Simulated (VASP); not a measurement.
A run of VASP 6.6.1:

File INCAR:

```
SYSTEM = SiC
ALGO     = Normal         ! electronic algorithm
EDIFF    = 1E-7           ! SCF threshold, eV
EDIFFG   = -0.004         ! ionic threshold
ENCUT    = 600            ! plane-wave cutoff, eV
GGA      = CA             ! functional
GGA_COMPAT= .False.      
IBRION   = 2              ! ionic algorithm
ISIF     = 3              ! what is computed and relaxed
ISMEAR   = 0              ! smearing method
LASPH    = .True.         ! aspherical terms in the spheres
LCHARG   = .False.        ! write CHGCAR
LREAL    = .False.        ! projectors in reciprocal space
LWAVE    = .False.        ! write WAVECAR
NELM     = 120            ! most SCF steps
NELMIN   = 4            
NSW      = 70             ! ionic steps
PREC     = Accurate       ! precision mode
PSTRESS  = 300.0        
SIGMA    = 0.02           ! smearing width, eV
```

Contents of KPOINTS:

```
k-points
0
Gamma
  16 16 16
  0 0 0
```

POSCAR

```
SiC
1.0
    0.0000000000      1.8833475917      1.8833475917
    1.8833475917      0.0000000000      1.8833475917
    1.8833475917      1.8833475917      0.0000000000
C Si
1 1
Direct
    0.0000000000      0.0000000000      0.0000000000
    0.5000000000      0.5000000000      0.5000000000
```

Potentials or basis: VASP PAW LDA potentials, release 64 (C, Si).

Launch:

```bash
$ cat potpaw_LDA.64/C/POTCAR potpaw_LDA.64/Si/POTCAR > POTCAR
$ mpirun -np 1 vasp_std > vasp.out
```

Hardware: 1 thread of Intel(R) Xeon(R) Platinum 8259CL CPU @ 2.50GHz (Skylake/Cascade Lake), with other jobs on the host.

**Question.** Estimate the wall time of this run.

**Answer.** Wall time 74 s on 1 thread of Intel(R) Xeon(R) Platinum 8259CL CPU @ 2.50GHz (Skylake/Cascade Lake) (shared host), peak memory 0.13 GiB. Counts: scf iterations 90, k points 145, ion steps 18.
